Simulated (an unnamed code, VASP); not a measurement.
Two plane-wave programs on HfBeC2N

Contents of INCAR:

```
ALGO = Fast ; EDIFF = 1E-7
EDIFFG = -0.04 ; ENCUT = 600
GGA = PE ; IBRION = 2
ISIF = 3 ; ISMEAR = 0
LASPH = True ; LCHARG = False
LREAL = False ; LWAVE = False
NELM = 60 ; NSW = 90
PREC = Accurate ; SIGMA = 0.1
```

KPOINTS

```
k-points
0
Gamma
  6 4 4
```

File POSCAR:

```
HfBeC2N
1.0
    3.2134179540      0.0000000000      0.0000000000
    0.0000000000      4.8225637152      0.0000000000
   -0.1644672992      0.0000000000      6.4291455482
Hf Be C N
2 2 4 2
Direct
    0.5827361494      0.9982225139      0.2103537575
    0.5827361494      0.0017774861      0.7103537575
    0.0515844438      0.6116759734      0.4753056899
    0.0515844438      0.3883240266      0.9753056899
    0.7935592978      0.4954450493      0.2471661589
    0.7935592978      0.5045549507      0.7471661589
    0.5028650998      0.5073953977      0.1040236895
    0.5028650998      0.4926046023      0.6040236895
    0.0706206821      0.9705058942      0.4652428395
    0.0706206821      0.0294941058      0.9652428395
```

Input for the unnamed code:

```yaml
crystal:
  lattice:
    - [3.213417954, 0.0, 0.0]
    - [0.0, 4.8225637152, 0.0]
    - [-0.1644672992, 0.0, 6.4291455482]
  atoms:
    - { symbol: Hf, position: [0.5827361494, 0.9982225139, 0.2103537575] }
    - { symbol: Hf, position: [0.5827361494, 0.0017774861, 0.7103537575] }
    - { symbol: Be, position: [0.0515844438, 0.6116759734, 0.4753056899] }
    - { symbol: Be, position: [0.0515844438, 0.3883240266, 0.9753056899] }
    - { symbol: C, position: [0.7935592978, 0.4954450493, 0.2471661589] }
    - { symbol: C, position: [0.7935592978, 0.5045549507, 0.7471661589] }
    - { symbol: C, position: [0.5028650998, 0.5073953977, 0.1040236895] }
    - { symbol: C, position: [0.5028650998, 0.4926046023, 0.6040236895] }
    - { symbol: "N", position: [0.0706206821, 0.9705058942, 0.4652428395] }
    - { symbol: "N", position: [0.0706206821, 0.0294941058, 0.9652428395] }
basis:
  ecutwfc: 420
kpoints:
  mp_grid: { grid: [6, 4, 4] }
hamiltonian:
  xc: pbe
scf:
  occupations: { method: gaussian, width: 0.1 }
  lower_state_search: "off"
output:
  forces: true
  stress: true
  eigenvalues: true
relax:
  adjacent_minimum: "off"
  f_tol: 0.04
  max_steps: 70
  cell: { stress_tol: 0.4 }
```

Change from the starting cell: the structure that the rattled cell fell into.

Alike in both runs: task relaxation of cell and atoms; functional PBE; k mesh 6 × 4 × 4; occupations gaussian, width 0.1 eV; no spin polarisation.

|  | VASP | unnamed code |
| --- | --- | --- |
| version | VASP 6.6.1 | unnamed code |
| potentials or method | VASP PAW PBE potentials, release 64 (Hf_pv, Be, C, N) | scalar-relativistic, plane waves, PAW |
| plane-wave cutoff (eV) | 600 | 420 |
| valence electrons in the cell | 50 | 82 |

|  | VASP | unnamed code | unnamed code less VASP |
| --- | --- | --- | --- |
| gap on the k mesh at the Fermi level, each at its own relaxed structure (eV) | none | none | - |
| relaxed volume (Å³/atom) | 9.83 | 9.91 | +0.085 |
| relaxed length of the cell vector where the two differ most in proportion (Å) | 4.767 | 4.790 | +0.0225 |

A gap of «none» marks a metal or a gap that the smearing closes. VASP's potentials hold 50 valence electrons a cell and the unnamed code's 82, so a difference there can come from the potentials and not from the codes.

Neither program's run includes spin-orbit coupling.

How long it took:

|  | unnamed code | VASP |
| --- | --- | --- |
| wall time | 67 s | not given |
| run on | 1 thread | 1 core |
| processor | Intel Xeon Platinum 8488C (Sapphire Rapids) | virtual AMD Turin |
| launch command | `dft run input.yaml --threads 1 --pin off --max-ram 2048MiB --backend cpu --events-out ev --progress --plain --runs-dir out` | `mpirun -np 1 vasp_std > vasp.out` |

Each time is that of a single run on a shared host, so it is rough. The unnamed code's time covers its whole relaxation, of 5 steps. The unnamed code was a development build. These times show the scale of the cost.
